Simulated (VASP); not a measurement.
Set up this calculation in VASP 6.6.1, as the native input.

```yaml
Task: single point
Functional: PBEsol
Potentials_or_basis: VASP PAW PBE potentials, release 64 (Al, As)
Cutoff: 500 eV
k_mesh: 11 × 11 × 11
Occupations: fermi-dirac, width 0.05 eV
Spin: no spin polarisation
Dipole_correction: no
Further_INCAR_settings: ALGO = Normal; EDIFF = 1e-06; NBANDS = 11
```

The structure of AlAs lies in POSCAR:

```
AlAs
1.0
    0.0283040000      2.8445520000      2.8445520000
    2.8445520000      0.0283040000      2.8445520000
    2.8445520000      2.8445520000      0.0283040000
Al As
1 1
Direct
    0.0000000000      0.0000000000      0.0000000000
    0.7500000000      0.7500000000      0.7500000000
```

This cell differs from its parent crystal: equal xy, yz and zx shear strains of +1 %.

One way to write it, as run:

INCAR

```
ALGO = Normal
EDIFF = 1E-6
ENCUT = 500
GGA = PS
GGA_COMPAT = False
ISIF = 2
ISMEAR = -1
LASPH = True
LCHARG = False
LREAL = False
LWAVE = False
NBANDS = 11
NELM = 120
PREC = Accurate
SIGMA = 0.05
```

KPOINTS

```
k-points
0
Gamma
  11 11 11
```

Potentials or basis: VASP PAW PBE potentials, release 64 (Al, As).

The run is started by

```console
$ cat potpaw_PBE.64/Al/POTCAR potpaw_PBE.64/As/POTCAR > POTCAR
$ mpirun -np 1 vasp_std > vasp.out
```

It gave:

```yaml
Pressure: 0.9 GPa
Largest_force: 0.136 eV/Å
Band_gap_on_the_k_mesh: 1.34 eV (least direct gap 1.95 eV)
```

Caveat: the cell differs from its parent crystal (equal xy, yz and zx shear strains of +1 %); the PAW data sets were made with another functional, which shifts forces and pressure a little; an odd mesh through Γ misses points on the zone boundary, where band edges can lie.

Wall time 110 s on 1 thread of Intel Xeon 8259CL, with other jobs on the host, peak memory 0.22 GiB.
